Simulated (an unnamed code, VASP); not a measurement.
**One calculation of CCl, two programs**

```xyz
4
Lattice="2.4822 0.0000 0.0000 -1.2411 2.1496 0.0000 0.0000 0.0000 32.0000" Properties=species:S:1:pos:R:3 pbc="T T T"
C     0.0000    1.4331   16.2533
C     1.2411    0.7165   15.7467
Cl    0.0000    1.4331   18.0333
Cl    1.2411    0.7165   13.9667
```

Alike in both runs: task single point; functional PBE; dispersion D3(BJ); k mesh 9 × 9 × 1; occupations gaussian, width 0.1 eV; no spin polarisation.

|  | VASP | unnamed code |
| --- | --- | --- |
| version | VASP 6.6.1 | unnamed code |
| potentials or method | VASP PAW PBE potentials, release 64 (C, Cl) | scalar-relativistic, plane waves, PAW |
| plane-wave cutoff (eV) | 520 | 420 |
| valence electrons in the cell | 22 | 22 |

VASP gave:

- gap on the k mesh at the Fermi level (eV): none
- rms of the force components (eV/Å): 1.215

Q: Which values does the unnamed code return?

A: gap on the k mesh at the Fermi level (eV): none; rms of the force components (eV/Å): 1.274.

Atom by atom the forces differ by 0.060 eV/Å (rms over components). A gap of «none» marks a metal or a gap that the smearing closes.
